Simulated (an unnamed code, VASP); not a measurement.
# Two plane-wave programs on Ta5C

Contents of INCAR:

```
  PREC = Accurate
  ENCUT = 600
  EDIFF = 1E-6
  ISMEAR = 0
  SIGMA = 0.1
  LREAL = F
  LASPH = T
  NELM = 100
  ALGO = Normal
  ISIF = 3
  LWAVE = F
  LCHARG = F
  GGA = PE
  IBRION = 2
  NSW = 90
  EDIFFG = -0.04
```

The input KPOINTS:

```
regular mesh
0
Gamma
  4 4 4
```

The input POSCAR:

```
Ta5C
1.0
    0.0000000000      3.6953342500      3.6953342500
    3.6953342500      0.0000000000      3.6953342500
    3.6953342500      3.6953342500      0.0000000000
Ta C
5 1
Direct
    0.2500000000      0.2500000000      0.2500000000
    0.1261565700      0.6246144800      0.6246144800
    0.6246144800      0.6246144800      0.6246144800
    0.6246144800      0.6246144800      0.1261565700
    0.6246144800      0.1261565700      0.6246144800
    0.0000000000      0.0000000000      0.0000000000
```

Input for the unnamed code:

```yaml
crystal:
  lattice:
    - [0.0, 3.69533425, 3.69533425]
    - [3.69533425, 0.0, 3.69533425]
    - [3.69533425, 3.69533425, 0.0]
  atoms:
    - { symbol: Ta, position: [0.25, 0.25, 0.25] }
    - { symbol: Ta, position: [0.12615657, 0.62461448, 0.62461448] }
    - { symbol: Ta, position: [0.62461448, 0.62461448, 0.62461448] }
    - { symbol: Ta, position: [0.62461448, 0.62461448, 0.12615657] }
    - { symbol: Ta, position: [0.62461448, 0.12615657, 0.62461448] }
    - { symbol: C, position: [0.0, 0.0, 0.0] }
basis:
  ecutwfc: 420
kpoints:
  mp_grid: { grid: [4, 4, 4] }
hamiltonian:
  xc: pbe
scf:
  occupations: { method: gaussian, width: 0.1 }
  lower_state_search: "off"
output:
  forces: true
  stress: true
  eigenvalues: true
relax:
  adjacent_minimum: "off"
  f_tol: 0.04
  max_steps: 70
  cell: { stress_tol: 0.4 }
```

Change from the starting cell: species swapped into the Be5Pd type (F-43m, No. 216).

Alike in both runs: task relaxation of cell and atoms; functional PBE; k mesh 4 × 4 × 4; occupations gaussian, width 0.1 eV; no spin polarisation.

|  | VASP | unnamed code |
| --- | --- | --- |
| version | VASP 6.6.1 | unnamed code |
| potentials or method | VASP PAW PBE potentials, release 64 (Ta_pv, C) | scalar-relativistic, plane waves, PAW |
| plane-wave cutoff (eV) | 600 | 420 |
| valence electrons in the cell | 59 | 69 |

VASP gave:

```
gap on the k mesh at the Fermi level, each at its own relaxed structure (eV)  : none
relaxed volume (Å³/atom)                                                      : 18.51
relaxed length of the cell vector where the two differ most in proportion (Å) : 5.395
```

Problem. Which values does the unnamed code return?

Solution. gap on the k mesh at the Fermi level, each at its own relaxed structure (eV): none; relaxed volume (Å³/atom): 18.50; relaxed length of the cell vector where the two differ most in proportion (Å): 5.394.

A gap of «none» marks a metal or a gap that the smearing closes. VASP's potentials hold 59 valence electrons a cell and the unnamed code's 69, so a difference there can come from the potentials and not from the codes.

The k mesh is coarse, so the values compare programs but aren't converged. Neither program's run includes spin-orbit coupling.

How long it took:

|  | unnamed code | VASP |
| --- | --- | --- |
| wall time | 34 s | not given |
| run on | 1 thread | 1 core |
| processor | Intel Xeon at 2.5 GHz (Skylake/Cascade Lake) | Intel Xeon 6975P-C (Granite Rapids) |
| launch command | `dft run input.yaml --threads 1 --pin off --max-ram 2560MiB --backend cpu --events-out ev --progress --plain --runs-dir out` | `mpirun -np 1 vasp_std > vasp.out` |

Each time is that of a single run on a shared host, so it is rough. The unnamed code's time covers its whole relaxation, of 5 steps. The unnamed code was a development build. These times show the scale of the cost.
